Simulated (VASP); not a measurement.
# CdF2 (Fm-3m) in VASP: notebook

CdF2 is run at these levels: PBEsol; tasks: single point, relaxation of cell and atoms.

Program: VASP 6.6.1. These are calculated values, not measurements. Logs are shortened: lines on timing, memory, paths and dates and some standing lists are left out, and cuts for length are marked.

## (1) The cell of the first run

Symmetry: Fm-3m, No. 225, cubic system. Conventional cell: a = 5.310 Å, b = 5.310 Å, c = 5.310 Å, α = 90.00°, β = 90.00°, γ = 90.00°. Cd (site symmetry m-3m) has 8 F at 2.30 Å within 3.0 Å. F (site symmetry -43m) has 4 Cd at 2.30 Å and 6 F at 2.65 Å within 3.0 Å.

## (2) Single point, PBEsol

INCAR

```
SYSTEM = CdF2
PREC = Accurate
ENCUT = 520
EDIFF = 1E-7
ISMEAR = -1
SIGMA = 0.05
LREAL = .FALSE.
LASPH = .TRUE.
NELM = 60
ALGO = Normal
ISIF = 2
LWAVE = .FALSE.
LCHARG = .TRUE.
GGA = PS
LELF = .TRUE.
LVHAR = .TRUE.
NBANDS = 20
```

KPOINTS

```
Automatic mesh
0
G
  9 9 9
  0 0 0
```

POSCAR

```
CdF2
1.0
    0.0000000000      2.6549989901      2.6549989901
    2.6549989901      0.0000000000      2.6549989901
    2.6549989901      2.6549989901      0.0000000000
Cd F
1 2
Direct
    0.0000000000      0.0000000000      0.0000000000
    0.7500000000      0.7500000000      0.7500000000
    0.2500000000      0.2500000000      0.2500000000
```

Potentials or basis: VASP PAW PBE potentials, release 64 (Cd, F).

On the command line:

```
$ cat potpaw_PBE.64/Cd/POTCAR potpaw_PBE.64/F/POTCAR > POTCAR
$ mpirun -np 1 vasp_std > vasp.out
```

OUTCAR:

```text
SYSTEM = CdF2
   PREC = Accurate
   ENCUT = 520
   EDIFF = 1E-7
   ISMEAR = -1
   LREAL = .FALSE.
   LASPH = .TRUE.
   NELM = 60
   ISIF = 2
   GGA = PS

 ion  position               nearest neighbor table
   1  0.000  0.000  0.000-   2 2.30   2 2.30   2 2.30   2 2.30   3 2.30   3 2.30   3 2.30   3 2.30

   2  0.750  0.750  0.750-   1 2.30   1 2.30   1 2.30   1 2.30
   3  0.250  0.250  0.250-   1 2.30   1 2.30   1 2.30   1 2.30

  LATTYP: Found a face centered cubic cell.
 ALAT       =     5.3099979802

  Lattice vectors:

 A1 = (   0.0000000000,   2.6549989901,   2.6549989901)
 A2 = (   2.6549989901,   0.0000000000,   2.6549989901)
 A3 = (   2.6549989901,   2.6549989901,   0.0000000000)

Analysis of symmetry for initial positions (statically):
=====================================================================
 Subroutine PRICEL returns:
 Original cell was already a primitive cell.

 Routine SETGRP: Setting up the symmetry group for a
 face centered cubic supercell.

 Subroutine GETGRP returns: Found 48 space group operations
 (whereof 48 operations were pure point group operations)
 out of a pool of 48 trial point group operations.

The static configuration has the point symmetry O_h .

Analysis of symmetry for dynamics (positions and initial velocities):
=====================================================================
 Subroutine PRICEL returns:
 Original cell was already a primitive cell.

 Routine SETGRP: Setting up the symmetry group for a
 face centered cubic supercell.

 Subroutine GETGRP returns: Found 48 space group operations
 (whereof 48 operations were pure point group operations)
 out of a pool of 48 trial point group operations.

The dynamic configuration has the point symmetry O_h .

 Subroutine INISYM returns: Found 48 space group operations
 (whereof 48 operations are pure point group operations),
 and found     1 'primitive' translations

----------------------------------------------------------------------------------------

                                     Primitive cell

  volume of cell :      37.4303

  direct lattice vectors                    reciprocal lattice vectors
     0.000000000  2.654998990  2.654998990    -0.188323989  0.188323989  0.188323989
     2.654998990  0.000000000  2.654998990     0.188323989 -0.188323989  0.188323989
     2.654998990  2.654998990  0.000000000     0.188323989  0.188323989 -0.188323989

  length of vectors
     3.754735580  3.754735580  3.754735580     0.326186717  0.326186717  0.326186717

  position of ions in fractional coordinates (direct lattice)
     0.000000000  0.000000000  0.000000000
     0.750000000  0.750000000  0.750000000
     0.250000000  0.250000000  0.250000000

  ion indices of the primitive-cell ions
   primitive index   ion index
                 1           1
                 2           2
                 3           3

----------------------------------------------------------------------------------------

 KPOINTS: Automatic mesh

Automatic generation of k-mesh.
 Grid dimensions read from file:
 generate k-points for:    9    9    9

 Generating k-lattice:

  Cartesian coordinates                     Fractional coordinates (reciprocal lattice)
    -0.020924888  0.020924888  0.020924888     0.111111111  0.000000000  0.000000000
     0.020924888 -0.020924888  0.020924888     0.000000000  0.111111111  0.000000000
     0.020924888  0.020924888 -0.020924888     0.000000000  0.000000000  0.111111111

  Length of vectors
     0.036242969  0.036242969  0.036242969

  Shift w.r.t. Gamma in fractional coordinates (k-lattice)
     0.000000000  0.000000000  0.000000000

 Subroutine IBZKPT returns following result:
 ===========================================

 Found     35 irreducible k-points:

 Following reciprocal coordinates:
            Coordinates               Weight
  0.000000  0.000000  0.000000      1.000000
  0.111111  0.000000  0.000000      8.000000
  0.222222  0.000000  0.000000      8.000000
  0.333333  0.000000  0.000000      8.000000
  0.444444  0.000000  0.000000      8.000000
  0.111111  0.111111  0.000000      6.000000
[... 16 lines left out ...]
 -0.333333  0.333333  0.000000     12.000000
  0.444444  0.444444  0.000000      6.000000
 [... further k-points ...]
   k-points           NKPTS =     35   k-points in BZ     NKDIM =     35   number of bands    NBANDS=     20
   number of dos      NEDOS =    301   number of ions     NIONS =      3
   total plane-waves  NPLWV =  21952
   dimension x,y,z NGX =    28 NGY =   28 NGZ =   28
   dimension x,y,z NGXF=    56 NGYF=   56 NGZF=   56
   ions per type =               1   2
   NGX,Y,Z   is equivalent  to a cutoff of  12.40, 12.40, 12.40 a.u.
   NGXF,Y,Z  is equivalent  to a cutoff of  24.79, 24.79, 24.79 a.u.
 SYSTEM =  CdF2
   PREC   = accura    normal or accurate (medium, high low for compatibility)
   ISTART =      0    job   : 0-new  1-cont  2-samecut
   ICHARG =      2    charge: 1-file 2-atom 10-const
   ISPIN  =      1    spin polarized calculation?
   LNONCOLLINEAR =      F non collinear calculations
   LSORBIT =      F    spin-orbit coupling
   LASPH  =      T    aspherical Exc in radial PAW
   ENCUT  =  520.0 eV  38.22 Ry    6.18 a.u.   6.98  6.98  6.98*2*pi/ulx,y,z
   NELM   =     60;   NELMIN=  2; NELMDL= -5     # of ELM steps
   EDIFF  = 0.1E-06   stopping-criterion for ELM
   LREAL  =      F    real-space projection
   EDIFFG = 0.1E-05   stopping-criterion for IOM
   NSW    =      0    number of steps for IOM
   IBRION =     -1    ionic relax: 0-MD 1-quasi-New 2-CG
   NFREE  =      0    steps in history (QN), initial steepest desc. (CG)
   ISIF   =      2    stress and relaxation
   ISYM   =      2    0-nonsym 1-usesym 2-fastsym
   POTIM  = 0.5000    time-step for ionic-motion
   TEBEG  =    0.0;   TEEND  =   0.0 temperature during run
   PSTRESS=    0.0 pullay stress
   NELECT =      26.0000    total number of electrons
   NUPDOWN=      -1.0000    fix difference up-down
   EMIN   =  10.00;   EMAX   =-10.00  energy-range for DOS
   EFERMI =   0.00;   METHOD = LEGACY
   ISMEAR =    -1;   SIGMA  =   0.05  broadening in eV -4-tet -1-fermi 0-gaus
   EFERMI_NEDOS =   21; number of points for ismear=-14 and -15
   IALGO  =     38    algorithm
   IMIX   =      4    mixing-type and parameters
     AMIX     =   0.40;   BMIX     =  1.00
     AMIX_MAG =   1.60;   BMIX_MAG =  1.00
  volume/ion in A,a.u.               =      12.48        84.20
  Fermi-wavevector in a.u.,A,eV,Ry     =   1.449856  2.739831 28.600574  2.102083
  Thomas-Fermi vector in A             =   2.567535
   LORBIT       =      0    0 simple, 1 ext, 2 COOP (PROOUT), +10 PAW based schemes
   GGA     = PS    functional components
   LHFCALC =     F    Hartree Fock is set to
   AEXX    =    0.0000 exact exchange contribution
   IVDW    =     0    specifies the selected vdW correction
   LEPSILON=     F    determine dielectric tensor
   LRPA    =     F    only Hartree local field effects (RPA)
 non-spin polarized calculation
  energy-cutoff  :      520.00
  volume of cell :       37.43
 maximum number of plane-waves:      1022
   NGX = 13   NGY = 13   NGZ = 13

 number of electron      26.0000018 magnetization

 Free energy of the ion-electron system (eV)
  ---------------------------------------------------
  ext. energy  EPLUGINS =         0.00000000
  ---------------------------------------------------
  free energy    TOTEN  =       -11.55646292 eV

  energy without entropy =      -11.55646292  energy(sigma->0) =      -11.55646292

 E-fermi :   0.0488     XC(G=0): -10.9548

 val. band max:       -1.1286784572   @ k =  -0.3333   0.4444   0.2222
 cond. band min:       1.9523934555   @ k =   0.0000   0.0000   0.0000
 fundamental gap:      3.0810719127
 Fermi energy:         0.0487771904

 k-point     1 :       0.0000    0.0000    0.0000
  band No.  band energies     occupation
      1     -22.0773      2.00000
      2     -20.8078      2.00000
      3      -6.8902      2.00000
      4      -6.8902      2.00000
      5      -6.8902      2.00000
      6      -5.4338      2.00000
[... 12 lines left out ...]
     19      18.8824      0.00000
     20      18.8824      0.00000

 k-point     2 :       0.1111    0.0000    0.0000
  band No.  band energies     occupation
      1     -22.0319      2.00000
      2     -20.8497      2.00000
      3      -6.8366      2.00000
      4      -6.8366      2.00000
      5      -6.7410      2.00000
      6      -5.4535      2.00000
[... 12 lines left out ...]
     19      18.5678      0.00000
     20      18.5678      0.00000

 k-point     3 :       0.2222    0.0000    0.0000
  band No.  band energies     occupation
      1     -21.9068      2.00000
      2     -20.9630      2.00000
      3      -6.7035      2.00000
      4      -6.7035      2.00000
      5      -6.3274      2.00000
      6      -5.4807      2.00000
[... 12 lines left out ...]
     19      17.9823      0.00000
     20      18.6508      0.00000

 k-point     4 :       0.3333    0.0000    0.0000
  band No.  band energies     occupation
      1     -21.7283      2.00000
      2     -21.1243      2.00000
      3      -6.5683      2.00000
      4      -6.5683      2.00000
      5      -5.7514      2.00000
      6      -5.4495      2.00000
[... 12 lines left out ...]
     19      17.4937      0.00000
     20      18.4145      0.00000

 k-point     5 :       0.4444    0.0000    0.0000
  band No.  band energies     occupation
      1     -21.5311      2.00000
      2     -21.3080      2.00000
      3      -6.4999      2.00000
      4      -6.4999      2.00000
      5      -5.3691      2.00000
      6      -5.3691      2.00000
[... 12 lines left out ...]
     19      17.2218      0.00000
     20      17.8881      0.00000

 k-point     6 :       0.1111    0.1111    0.0000
  band No.  band energies     occupation
      1     -22.0176      2.00000
      2     -20.8623      2.00000
      3      -6.8146      2.00000
      4      -6.8146      2.00000
      5      -6.6960      2.00000
      6      -5.5162      2.00000
[... 12 lines left out ...]
     19      18.5131      0.00000
     20      18.9926      0.00000

 k-point     7 :       0.2222    0.1111    0.0000
  band No.  band energies     occupation
      1     -21.9216      2.00000
      2     -20.9473      2.00000
      3      -6.6993      2.00000
      4      -6.6971      2.00000
      5      -6.3799      2.00000
      6      -5.6096      2.00000
[... 12 lines left out ...]
     19      18.8008      0.00000
     20      19.5876      0.00000
[... 277 lines left out ...]
 k-point    20 :       0.3333    0.3333    0.0000
  band No.  band energies     occupation
      1     -21.6794      2.00000
      2     -21.1380      2.00000
      3      -6.3064      2.00000
      4      -6.2250      2.00000
      5      -6.2250      2.00000
      6      -5.5806      2.00000
[... 12 lines left out ...]
     19      19.5382      0.00000
     20      19.7944      0.00000

 k-point    21 :       0.4444    0.3333    0.0000
  band No.  band energies     occupation
      1     -21.5846      2.00000
      2     -21.2126      2.00000
      3      -6.4937      2.00000
      4      -6.0461      2.00000
      5      -5.9757      2.00000
      6      -5.3371      2.00000
[... 12 lines left out ...]
     19      19.3721      0.00000
     20      19.8939      0.00000

 k-point    22 :      -0.4444    0.3333    0.0000
  band No.  band energies     occupation
      1     -21.4842      2.00000
      2     -21.3050      2.00000
      3      -6.4941      2.00000
      4      -5.9584      2.00000
      5      -5.7094      2.00000
      6      -5.4562      2.00000
[... 12 lines left out ...]
     19      19.6649      0.00000
     20      19.9384      0.00000

 k-point    23 :      -0.3333    0.3333    0.0000
  band No.  band energies     occupation
      1     -21.4109      2.00000
      2     -21.3861      2.00000
      3      -6.4184      2.00000
      4      -6.0142      2.00000
      5      -5.6216      2.00000
      6      -5.4948      2.00000
[... 12 lines left out ...]
     19      18.4802      0.00000
     20      20.8067      0.00000

 k-point    24 :       0.4444    0.4444    0.0000
  band No.  band energies     occupation
      1     -21.5534      2.00000
      2     -21.2287      2.00000
      3      -6.6910      2.00000
      4      -5.8345      2.00000
      5      -5.8345      2.00000
      6      -5.3015      2.00000
[... 12 lines left out ...]
     19      18.7168      0.00000
     20      20.2247      0.00000

 [... further k-points ...]

------------------------ aborting loop because EDIFF is reached ----------------------------------------

  FORCE on cell =-STRESS in cart. coord.  units (eV):
  Direction    XX          YY          ZZ          XY          YZ          ZX
  --------------------------------------------------------------------------------------
  -------------------------------------------------------------------------------------
  Total        1.3990124      1.3990124      1.3990124      0.0000000      0.0000000      0.0000000
  in kB       59.8837619     59.8837619     59.8837619      0.0000000      0.0000000      0.0000000
  external PRESSURE =      59.8837619 kB  Pullay stress =       0.0000000 kB

 VOLUME and BASIS-vectors are now :
 -----------------------------------------------------------------------------
  energy-cutoff  :      520.00
  volume of cell :       37.43
      direct lattice vectors                 reciprocal lattice vectors
     0.000000000  2.654998990  2.654998990    -0.188323989  0.188323989  0.188323989
     2.654998990  0.000000000  2.654998990     0.188323989 -0.188323989  0.188323989
     2.654998990  2.654998990  0.000000000     0.188323989  0.188323989 -0.188323989

 POSITION                                       TOTAL-FORCE (eV/Angst)
 -----------------------------------------------------------------------------------
      0.00000      0.00000      0.00000        -0.000000     -0.000000     -0.000000
      3.98250      3.98250      3.98250         0.000000     -0.000000      0.000000
      1.32750      1.32750      1.32750        -0.000000      0.000000     -0.000000
 -----------------------------------------------------------------------------------
    total drift:                                0.000000      0.000000      0.000000

  FREE ENERGIE OF THE ION-ELECTRON SYSTEM (eV)
  ---------------------------------------------------
  free  energy   TOTEN  =       -11.5564629228 eV

  energy  without entropy=      -11.5564629228  energy(sigma->0) =      -11.55646292
```

Wall time 17 s (1 thread of Intel Xeon Platinum 8488C (Sapphire Rapids), shared host); peak memory 0.16 GiB.

What came out:

```
Free energy            : -11.5565 eV
Pressure               : 6.0 GPa
Band gap on the k mesh : 3.08 eV (least direct gap 3.48 eV)
```

Caveat: the cell stands under pressure; the PAW data sets were made with another functional, which shifts forces and pressure a little; an odd mesh through Γ misses points on the zone boundary, where band edges can lie. PBEsol gaps usually lie below the measured ones, often by a third to a half.

## (3) Single point, PBEsol

This run uses another cell than the first one, of 13.01 Å³/atom.

INCAR

```
SYSTEM = CdF2
PREC = Accurate
ENCUT = 520
EDIFF = 1E-6
ISMEAR = -1
SIGMA = 0.05
LREAL = .False.
LASPH = .True.
NELM = 60
ALGO = Normal
ISIF = 2
LWAVE = .False.
LCHARG = .False.
GGA = PS
NBANDS = 20
```

KPOINTS

```
Automatic mesh
0
Gamma
  9 9 9
  0 0 0
```

POSCAR

```
CdF2
1.0
    0.0000000000      2.6921680218      2.6921680218
    2.6921680218      0.0000000000      2.6921680218
    2.6921680218      2.6921680218      0.0000000000
Cd F
1 2
Direct
    0.0000000000      0.0000000000      0.0000000000
    0.7500000000      0.7500000000      0.7500000000
    0.2500000000      0.2500000000      0.2500000000
```

Potentials or basis: VASP PAW PBE potentials, release 64 (Cd, F).

On the command line:

```
$ cat potpaw_PBE.64/Cd/POTCAR potpaw_PBE.64/F/POTCAR > POTCAR
$ mpirun -np 1 vasp_std > vasp.out
```

It took 16 s on 1 thread of Intel Xeon Platinum 8488C (Sapphire Rapids), shared host; peak memory 0.16 GiB.

It converged, with:

| Item | Value |
| --- | --- |
| Free energy | -11.5926 eV |
| Pressure | 0.8 GPa |
| Band gap on the k mesh | 2.94 eV (least direct gap 3.40 eV) |

Levels at points of the mesh, in eV from the valence-band top:
| k point | band 10 | band 11 | band 12 | band 13 | band 14 | band 15 | band 16 | band 17 |
| --- | --- | --- | --- | --- | --- | --- | --- | --- |
| (0.00, 0.00, 0.00) | -0.97 | -0.46 | -0.46 | -0.46 | 2.94 | 12.54 | 12.54 | 12.54 |

Caveat: the PAW data sets were made with another functional, which shifts forces and pressure a little; an odd mesh through Γ misses points on the zone boundary, where band edges can lie.

## (4) Relaxation of cell and atoms, PBEsol

This run uses another cell than the first one, of 13.03 Å³/atom.

INCAR

```
  PREC = Accurate
  ENCUT = 600
  EDIFF = 1E-6
  ISMEAR = -1
  SIGMA = 0.05
  LREAL = False
  LASPH = True
  NELM = 80
  ALGO = Normal
  ISIF = 3
  LWAVE = False
  LCHARG = False
  GGA = PS
  IBRION = 2
  NSW = 80
  EDIFFG = -0.02
```

KPOINTS

```
regular mesh
0
Gamma
  9 9 9
```

POSCAR

```
CdF2
1.0
    0.0000000000      2.6940000000      2.6940000000
    2.6940000000      0.0000000000      2.6940000000
    2.6940000000      2.6940000000      0.0000000000
Cd F
1 2
Direct
    0.0000000000      0.0000000000      0.0000000000
    0.7500000000      0.7500000000      0.7500000000
    0.2500000000      0.2500000000      0.2500000000
```

On the command line:

```
$ cat potpaw_PBE.64/Cd/POTCAR potpaw_PBE.64/F/POTCAR > POTCAR
$ mpirun -np 1 vasp_std > vasp.out
```

It took 29 s on 1 thread of Intel Xeon Platinum 8488C (Sapphire Rapids), shared host; peak memory 0.18 GiB.

It converged, with:

```yaml
Free_energy: -11.5970 eV
Relaxed_volume: 13.10 Å³/atom
Relaxed_cell: a = 3.816 Å, b = 3.816 Å, c = 3.816 Å, α = 60.00°, β = 60.00°, γ = 60.00°
Space_group_after_relaxing_to_0.1_Å: Fm-3m (No. 225)
Energy_gained_by_relaxing: 0.0 meV/atom
Ionic_steps: 2
Pressure_after_relaxing: -0.2 GPa
Band_gap_on_the_k_mesh: 2.92 eV (least direct gap 3.38 eV)
```

The path:
| step | energy change (eV) | largest force (eV/Å) | pressure (GPa) | volume (Å³) |
| --- | --- | --- | --- | --- |
| 1 | 0.0000 | 0.0000 | 0.40 | 39.10 |
| 2 | -0.0001 | 0.0000 | -0.16 | 39.29 |

Final structure:
```
CELL_PARAMETERS angstrom
0.00000 2.69826 2.69826
2.69826 0.00000 2.69826
2.69826 2.69826 0.00000
ATOMIC_POSITIONS crystal
Cd 0.00000 0.00000 0.00000
F 0.75000 0.75000 0.75000
F 0.25000 0.25000 0.25000
```

Levels at points of the mesh, in eV from the valence-band top:
| k point | band 10 | band 11 | band 12 | band 13 | band 14 | band 15 | band 16 | band 17 |
| --- | --- | --- | --- | --- | --- | --- | --- | --- |
| (0.00, 0.00, 0.00) | -0.95 | -0.47 | -0.47 | -0.47 | 2.92 | 12.51 | 12.51 | 12.51 |

Caveat: the PAW data sets were made with another functional, which shifts forces and pressure a little; an odd mesh through Γ misses points on the zone boundary, where band edges can lie. Zero-point motion and thermal expansion aren't in these numbers.

## (5) Summary

```tsv
task	cell	cutoff (eV)	gap on the mesh (eV)	pressure (GPa)
single point	a = 3.755 Å, angles 60.0°, 3 atoms	520	3.08	6.0
single point	a = 3.807 Å, angles 60.0°, 3 atoms	520	2.94	0.8
relaxation of cell and atoms	relaxed from a = 3.810 Å, angles 60.0°, 3 atoms	600	2.92	-0.2
```

Alike in all rows: level PBEsol; potentials or basis VASP PAW PBE potentials, release 64 (Cd, F); no spin polarisation; k mesh 9 × 9 × 9; smearing fermi-dirac 0.05 eV.

Caveats: the PAW data sets were made with another functional, which shifts forces and pressure a little; an odd mesh through Γ misses points on the zone boundary, where band edges can lie; the cell stands under pressure (at least some runs).

Absolute energies hang on the potentials; compare differences alone.
